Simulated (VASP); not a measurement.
Wanted: the native input for a VASP 6.6.1 run.

| Property | Result |
| --- | --- |
| Task | single point |
| Functional | PBE |
| Potentials or basis | VASP PAW PBE potentials, release 64 (Be) |
| Cutoff | 520 eV |
| k mesh | 20 × 20 × 20 |
| Occupations | fermi-dirac, width 0.05 eV |
| Spin | no spin polarisation |
| Dipole correction | no |
| Further INCAR settings | ALGO = Normal; EDIFF = 1e-06; NBANDS = 7 |

The structure of Be lies in POSCAR:

```
Be
1.0
   -1.2585152229      1.2585152229      1.2585152229
    1.2585152229     -1.2585152229      1.2585152229
    1.2585152229      1.2585152229     -1.2585152229
Be
1
Direct
    0.0000000000      0.0000000000      0.0000000000
```

This isn't the form of Be at room conditions, which is hcp.

One way to write it, as run:

INCAR

```
PREC     = Accurate       # precision mode
ENCUT    = 520            # plane-wave cutoff, eV
EDIFF    = 1E-6           # SCF threshold, eV
ISMEAR   = -1             # smearing method
SIGMA    = 0.05           # smearing width, eV
LREAL    = F              # projectors in reciprocal space
LASPH    = T              # aspherical terms in the spheres
NELM     = 100            # most SCF steps
ALGO     = Normal         # electronic algorithm
ISIF     = 2              # what is computed and relaxed
LWAVE    = F              # write WAVECAR
LCHARG   = T              # write CHGCAR
GGA      = PE             # functional
LELF     = T              # ELF
LVHAR    = T            
NBANDS   = 7              # bands
```

KPOINTS

```
Automatic mesh
0
Gamma
  20 20 20
```

Potentials or basis: VASP PAW PBE potentials, release 64 (Be).

Command:

```sh
$ cat potpaw_PBE.64/Be/POTCAR > POTCAR
$ mpirun -np 1 vasp_std > vasp.out
```

It gave:

- Pressure: -2.2 GPa
- Band gap on the k mesh: zero (bands 1 and 2 overlap by 5.20 eV)

Run time: 7.3 s on 1 thread of Intel Xeon 8259CL (shared host), peak memory 0.12 GiB.
